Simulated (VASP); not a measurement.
# TaCuTe2 (P6_3mc) in VASP: further runs, part 2 of 2

VASP 6.6.1. The steps go on from the part before.

## 3. Single point, PBE

This run uses another cell than the first one, of 21.65 Å³/atom.

File INCAR:

```
PREC = Accurate
ENCUT = 600
EDIFF = 1E-6
ISMEAR = 0
SIGMA = 0.1
LREAL = F
LASPH = T
NELM = 120
ALGO = Normal
ISIF = 2
LWAVE = F
LCHARG = T
GGA = PE
LELF = T
LVHAR = T
NBANDS = 44
GGA_COMPAT = F
```

File KPOINTS:

```
regular mesh
0
Gamma
  6 6 2
```

File POSCAR:

```
TaCuTe2
1.0
    3.6631372476      0.0000000000      0.0000000000
   -1.8315686238      3.1723699140      0.0000000000
    0.0000000000      0.0000000000     14.9025420087
Ta Cu Te
2 2 4
Direct
    0.6666666667      0.3333333333      0.1291095823
    0.3333333333      0.6666666667      0.6291095823
    0.6666666667      0.3333333333      0.3704174091
    0.3333333333      0.6666666667      0.8704174091
    0.0000000000      0.0000000000     -0.0002390015
    0.3333333333      0.6666666667      0.2542006502
    0.0000000000      0.0000000000      0.4997609985
    0.6666666667      0.3333333333      0.7542006502
```

Potentials or basis: VASP PAW PBE potentials, release 64 (Ta_pv, Cu, Te).

The run is started by

```console
$ cat potpaw_PBE.64/Ta_pv/POTCAR potpaw_PBE.64/Cu/POTCAR potpaw_PBE.64/Te/POTCAR > POTCAR
$ mpirun -np 1 vasp_std > vasp.out
```

OUTCAR:

```text
PREC = Accurate
   ENCUT = 600
   EDIFF = 1E-6
   ISMEAR = 0
   LREAL = F
   LASPH = T
   NELM = 120
   ISIF = 2
   GGA = PE

 ion  position               nearest neighbor table
   1  0.667  0.333  0.129-   6 2.82   6 2.82   6 2.82   5 2.86   5 2.86   5 2.86
   2  0.333  0.667  0.629-   8 2.82   8 2.82   8 2.82   7 2.86   7 2.86   7 2.86
   3  0.667  0.333  0.370-   6 2.73   6 2.73   6 2.73   7 2.86   7 2.86   7 2.86
   4  0.333  0.667  0.870-   8 2.73   8 2.73   8 2.73   5 2.86   5 2.86   5 2.86
   5  0.000  0.000  1.000-   4 2.86   4 2.86   4 2.86   1 2.86   1 2.86   1 2.86
   6  0.333  0.667  0.254-   3 2.73   3 2.73   3 2.73   1 2.82   1 2.82   1 2.82
   7  0.000  0.000  0.500-   3 2.86   3 2.86   3 2.86   2 2.86   2 2.86   2 2.86
   8  0.667  0.333  0.754-   4 2.73   4 2.73   4 2.73   2 2.82   2 2.82   2 2.82

  LATTYP: Found a hexagonal cell.
 ALAT       =     3.6631372476
 C/A-ratio  =     4.0682456052

  Lattice vectors:

 A1 = (   3.6631372476,   0.0000000000,   0.0000000000)
 A2 = (  -1.8315686238,   3.1723699140,   0.0000000000)
 A3 = (   0.0000000000,   0.0000000000,  14.9025420087)

Analysis of symmetry for initial positions (statically):
=====================================================================
 Subroutine PRICEL returns:
 Original cell was already a primitive cell.

 Routine SETGRP: Setting up the symmetry group for a
 hexagonal supercell.

 Subroutine GETGRP returns: Found 12 space group operations
 (whereof  6 operations were pure point group operations)
 out of a pool of 24 trial point group operations.

The static configuration has the point symmetry C_3v.
 The point group associated with its full space group is C_6v.

Analysis of symmetry for dynamics (positions and initial velocities):
=====================================================================
 Subroutine PRICEL returns:
 Original cell was already a primitive cell.

 Routine SETGRP: Setting up the symmetry group for a
 hexagonal supercell.
[... 131 lines left out ...]
   LORBIT       =      0    0 simple, 1 ext, 2 COOP (PROOUT), +10 PAW based schemes
   GGA     = PE    functional components
   LHFCALC =     F    Hartree Fock is set to
   AEXX    =    0.0000 exact exchange contribution
   IVDW    =     0    specifies the selected vdW correction
   LEPSILON=     F    determine dielectric tensor
   LRPA    =     F    only Hartree local field effects (RPA)
 non-spin polarized calculation
 Gauss-broadening in eV      SIGMA  =   0.10
  energy-cutoff  :      600.00
  volume of cell :      173.18
 maximum number of plane-waves:      5873
 NGX is ok and might be reduce to    30
   NGX = 15   NGY = 15   NGZ = 59

 number of electron      68.0000001 magnetization

 Free energy of the ion-electron system (eV)
  ---------------------------------------------------
  ext. energy  EPLUGINS =         0.00000000
  ---------------------------------------------------
  free energy    TOTEN  =       -43.19031571 eV

  energy without entropy =      -43.17509267  energy(sigma->0) =      -43.18270419

 E-fermi :   8.0809     XC(G=0): -10.9326

 val. band max:        8.0707527374   @ k =   0.0000   0.0000   0.0000
 cond. band min:       8.1255954635   @ k =   0.1667   0.0000   0.0000
 fundamental gap:      0.0548427261
 Fermi energy:         8.0808714961

 k-point     1 :       0.0000    0.0000    0.0000
  band No.  band energies     occupation
      1     -27.1870      2.00000
      2     -27.1870      2.00000
      3     -27.1673      2.00000
      4     -27.1673      2.00000
      5     -27.1673      2.00000
      6     -27.1673      2.00000
[... 647 lines left out ...]
     43      10.6367      0.00000
     44      10.6367      0.00000

------------------------ aborting loop because EDIFF is reached ----------------------------------------

  FORCE on cell =-STRESS in cart. coord.  units (eV):
  Direction    XX          YY          ZZ          XY          YZ          ZX
  --------------------------------------------------------------------------------------
  -------------------------------------------------------------------------------------
  Total        0.0137852      0.0137852     -0.0634559      0.0000000      0.0000000      0.0000000
  in kB        0.1275345      0.1275345     -0.5870634      0.0000000      0.0000000      0.0000000
  external PRESSURE =      -0.1106648 kB  Pullay stress =       0.0000000 kB

 VOLUME and BASIS-vectors are now :
 -----------------------------------------------------------------------------
  energy-cutoff  :      600.00
  volume of cell :      173.18
      direct lattice vectors                 reciprocal lattice vectors
     3.663137248  0.000000000  0.000000000     0.272990044  0.157610876  0.000000000
    -1.831568624  3.172369914  0.000000000     0.000000000  0.315221751  0.000000000
     0.000000000  0.000000000 14.902542009     0.000000000  0.000000000  0.067102646

 POSITION                                       TOTAL-FORCE (eV/Angst)
 -----------------------------------------------------------------------------------
      1.83157      1.05746      1.92406         0.000000     -0.000000     -0.016004
     -0.00000      2.11491      9.37533        -0.000000     -0.000000     -0.016004
      1.83157      1.05746      5.52016        -0.000000     -0.000000     -0.010165
     -0.00000      2.11491     12.97143         0.000000      0.000000     -0.010165
      0.00000      0.00000     14.89898         0.000000     -0.000000      0.000645
     -0.00000      2.11491      3.78824         0.000000     -0.000000      0.025524
      0.00000      0.00000      7.44771        -0.000000     -0.000000      0.000645
      1.83157      1.05746     11.23951        -0.000000      0.000000      0.025524
 -----------------------------------------------------------------------------------
    total drift:                               -0.000000     -0.000000      0.001817

  FREE ENERGIE OF THE ION-ELECTRON SYSTEM (eV)
  ---------------------------------------------------
  free  energy   TOTEN  =       -43.1903157096 eV

  energy  without entropy=      -43.1750926697  energy(sigma->0) =      -43.18270419
```

stdout:

```text
POSCAR found type information on POSCAR TaCuTe
 POSCAR found :  3 types and       8 ions
 scaLAPACK will be used
 LDA part: xc-table for (Slater+PW92), standard interpolation
 POSCAR, INCAR and KPOINTS ok, starting setup
 FFT: planning ... GRIDC
 FFT: planning ... GRID_SOFT
 FFT: planning ... GRID
 WAVECAR not read
 entering main loop
```

It took 4.2 min on 1 thread of Intel Xeon 8259CL, shared host; peak memory 0.39 GiB.

What came out:

```
Free energy            : -43.1903 eV
Pressure               : 0.0 GPa
Largest force          : 0.026 eV/Å
Band gap on the k mesh : 0.05 eV (least direct gap 0.14 eV)
```

Forces on the atoms (eV/Å):
```
Ta   0.000  0.000 -0.016
Ta   0.000  0.000 -0.016
Cu   0.000  0.000 -0.010
Cu   0.000  0.000 -0.010
Te   0.000  0.000  0.001
Te   0.000  0.000  0.026
Te   0.000  0.000  0.001
Te   0.000  0.000  0.026
```

Caveat: spin-orbit coupling is left out, which moves the levels of the heavy elements.

## 4. Relaxation of cell and atoms, PBE

File INCAR:

```
SYSTEM = TaCuTe2
PREC = Accurate
ENCUT = 600
EDIFF = 1E-7
ISMEAR = 0
SIGMA = 0.1
LREAL = .False.
LASPH = .True.
NELM = 120
ALGO = Normal
ISIF = 3
LWAVE = .False.
LCHARG = .False.
GGA = PE
IBRION = 2
NSW = 90
EDIFFG = -0.04
GGA_COMPAT = .False.
NELMIN = 4
```

File KPOINTS:

```
regular mesh
0
Gamma
  6 6 2
  0 0 0
```

File POSCAR:

```
TaCuTe2
1.0
    3.7363065400      0.0000000000      0.0000000000
   -1.8681532700      3.2357363800      0.0000000000
    0.0000000000      0.0000000000     14.3813448700
Ta Cu Te
2 2 4
Direct
    0.6666666700      0.3333333300      0.1258721600
    0.3333333300      0.6666666700      0.6258721600
    0.6666666700      0.3333333300      0.3758721600
    0.3333333300      0.6666666700      0.8758721600
    0.0000000000      0.0000000000      0.0000000000
    0.3333333300      0.6666666700      0.2517443200
    0.0000000000      0.0000000000      0.5000000000
    0.6666666700      0.3333333300      0.7517443200
```

The run is started by

```console
$ cat potpaw_PBE.64/Ta_pv/POTCAR potpaw_PBE.64/Cu/POTCAR potpaw_PBE.64/Te/POTCAR > POTCAR
$ mpirun -np 1 vasp_std > vasp.out
```

It took 27 min on 1 thread of Intel Xeon 8259CL, shared host; peak memory 0.41 GiB.

The run converged. Its results:

- Free energy: -43.1898 eV
- Relaxed volume: 21.62 Å³/atom
- Relaxed cell: a = 3.659 Å, b = 3.659 Å, c = 14.916 Å, α = 90.00°, β = 90.00°, γ = 120.00°
- Space group after relaxing (to 0.1 Å): P6_3mc (No. 186)
- Energy gained by relaxing: 19.1 meV/atom
- Ionic steps: 11
- Pressure after relaxing: 0.1 GPa
- Largest force after relaxing: 0.031 eV/Å
- Band gap on the k mesh: 0.05 eV (least direct gap 0.15 eV)

Forces on the atoms (eV/Å):
```
Ta   0.000  0.000  0.007
Ta   0.000  0.000  0.007
Cu   0.000  0.000 -0.031
Cu   0.000  0.000 -0.031
Te   0.000  0.000 -0.007
Te   0.000  0.000  0.030
Te   0.000  0.000 -0.007
Te   0.000  0.000  0.030
```

Step by step:
```tsv
step	energy change (eV)	largest force (eV/Å)	pressure (GPa)	volume (Å³)
1	0.0000	0.6389	1.19	173.87
2	-0.0874	0.2224	-1.97	177.92
3	-0.0885	0.2339	-1.68	177.50
4	-0.1336	0.2002	-0.12	173.33
5	-0.1341	0.2306	0.10	172.83
6	-0.1452	0.1394	0.14	172.48
7	-0.1471	0.0934	0.16	172.26
8	-0.1502	0.0705	-0.05	172.79
9	-0.1518	0.0436	-0.30	173.45
10	-0.1524	0.0659	0.28	172.67
11	-0.1528	0.0306	0.06	172.96
```

Final structure:
```yaml
crystal:
  lattice:
    - [3.65920, 0.00000, 0.00000]
    - [-1.82960, 3.16896, 0.00000]
    - [0.00000, 0.00000, 14.91598]
  atoms:
    - { symbol: Ta, position: [0.66667, 0.33333, 0.12886] }
    - { symbol: Ta, position: [0.33333, 0.66667, 0.62886] }
    - { symbol: Cu, position: [0.66667, 0.33333, 0.37098] }
    - { symbol: Cu, position: [0.33333, 0.66667, 0.87098] }
    - { symbol: Te, position: [0.00000, 0.00000, 0.99965] }
    - { symbol: Te, position: [0.33333, 0.66667, 0.25401] }
    - { symbol: Te, position: [0.00000, 0.00000, 0.49965] }
    - { symbol: Te, position: [0.66667, 0.33333, 0.75401] }
```

Levels at points of the mesh, in eV from the valence-band top:
```
           k point  band 32  band 33  band 34  band 35  band 36  band 37
(0.00, 0.00, 0.00)    -0.03     0.00     0.00     0.15     0.15     0.59
(0.50, 0.00, 0.00)    -1.45    -1.13    -0.71     0.15     0.76     1.66
(0.00, 0.00, 0.50)    -0.01    -0.01    -0.01     0.36     0.36     0.36
(0.50, 0.00, 0.50)    -1.29    -1.18    -1.18     0.36     0.36     1.81
```

Caveat: spin-orbit coupling is left out, which moves the levels of the heavy elements.

## 5. Single point, PBE

This run uses another cell than the first one, of 21.60 Å³/atom.

File INCAR:

```
SYSTEM = TaCuTe2
PREC     = Accurate       ! precision mode
ENCUT    = 600            ! plane-wave cutoff, eV
EDIFF    = 1E-6           ! SCF threshold, eV
ISMEAR   = 0              ! smearing method
SIGMA    = 0.01           ! smearing width, eV
LREAL    = .FALSE.        ! projectors in reciprocal space
LASPH    = .TRUE.         ! aspherical terms in the spheres
NELM     = 120            ! most SCF steps
ALGO     = Normal         ! electronic algorithm
ISIF     = 2              ! what is computed and relaxed
LWAVE    = .FALSE.        ! write WAVECAR
LCHARG   = .FALSE.        ! write CHGCAR
GGA      = PE             ! functional
NBANDS   = 44             ! bands
GGA_COMPAT= .FALSE.
```

File KPOINTS:

```
Automatic mesh
0
G
  12 12 4
  0 0 0
```

File POSCAR:

```
TaCuTe2
1.0
    3.6575504418      0.0000000000      0.0000000000
   -1.8287752209      3.1675315982      0.0000000000
    0.0000000000      0.0000000000     14.9177514595
Ta Cu Te
2 2 4
Direct
    0.6666666667      0.3333333333      0.1288323142
    0.3333333333      0.6666666667      0.6288323142
    0.6666666667      0.3333333333      0.3704789411
    0.3333333333      0.6666666667      0.8704789411
    0.0000000000      0.0000000000      0.9997522007
    0.3333333333      0.6666666667      0.2544251841
    0.0000000000      0.0000000000      0.4997522007
    0.6666666667      0.3333333333      0.7544251841
```

The run is started by

```console
$ cat potpaw_PBE.64/Ta_pv/POTCAR potpaw_PBE.64/Cu/POTCAR potpaw_PBE.64/Te/POTCAR > POTCAR
$ mpirun -np 1 vasp_std > vasp.out
```

Wall time 15 min (1 thread of Intel Xeon 8259CL, shared host); peak memory 0.64 GiB.

Results (log left out):

```yaml
Free_energy: -43.2109 eV
Pressure: 0.1 GPa
Largest_force: 0.010 eV/Å
Band_gap_on_the_k_mesh: zero (bands 34 and 35 overlap by 0.13 eV)
```

Forces in eV/Å, atoms in the order of the input:
```
Ta   0.000  0.000 -0.009
Ta   0.000  0.000 -0.009
Cu   0.000  0.000  0.005
Cu   0.000  0.000  0.005
Te   0.000  0.000  0.010
Te   0.000  0.000 -0.006
Te   0.000  0.000  0.010
Te   0.000  0.000 -0.006
```

Levels at points of the mesh, in eV from the Fermi level:
```csv
k point,band 30,band 31,band 32,band 33,band 34,band 35,band 36,band 37,band 38,band 39
"(0.00, 0.00, 0.00)",-0.28,0.09,0.09,0.11,0.11,0.28,0.28,0.72,0.72,2.65
"(0.50, 0.00, 0.00)",-1.92,-1.80,-1.34,-1.02,-0.59,0.26,0.89,1.77,1.91,1.92
"(0.00, 0.00, 0.50)",-0.58,0.11,0.11,0.11,0.11,0.49,0.49,0.49,0.49,3.17
"(0.50, 0.00, 0.50)",-2.01,-1.18,-1.18,-1.05,-1.05,0.48,0.48,1.92,1.92,2.22
```

Caveat: spin-orbit coupling is left out, which moves the levels of the heavy elements.

## 6. Summary

```tsv
task	cell	k mesh	smearing	gap on the mesh (eV)	pressure (GPa)	largest force (eV/Å)
single point	a = 3.736, b = 3.736, c = 14.381 Å, angles 90.0, 90.0, 120.0°, 8 atoms, atomic positions A	6 × 6 × 2	gaussian 0.1 eV	0.02	1.2	0.64
single point	a = 3.663, b = 3.663, c = 14.903 Å, angles 90.0, 90.0, 120.0°, 8 atoms, atomic positions B	6 × 6 × 2	gaussian 0.1 eV	0.05	0.0	0.03
relaxation of cell and atoms	relaxed from a = 3.736, b = 3.736, c = 14.381 Å, angles 90.0, 90.0, 120.0°, 8 atoms, atomic positions A	6 × 6 × 2	gaussian 0.1 eV	0.05	0.1	0.03
single point	a = 3.658, b = 3.658, c = 14.918 Å, angles 90.0, 90.0, 120.0°, 8 atoms, atomic positions C	12 × 12 × 4	gaussian 0.01 eV	none	0.1	0.01
```

Alike in all rows: level PBE; potentials or basis VASP PAW PBE potentials, release 64 (Ta_pv, Cu, Te); no spin polarisation; cutoff (eV) 600.

Caveats: spin-orbit coupling is left out, which moves the levels of the heavy elements; the smearing spreads over this small gap (at least some runs).

Total energies depend on the potentials used, so only differences within one code and one set of settings carry meaning.

The gap in the log of VASP goes by the Fermi energy; the results here count the filled bands.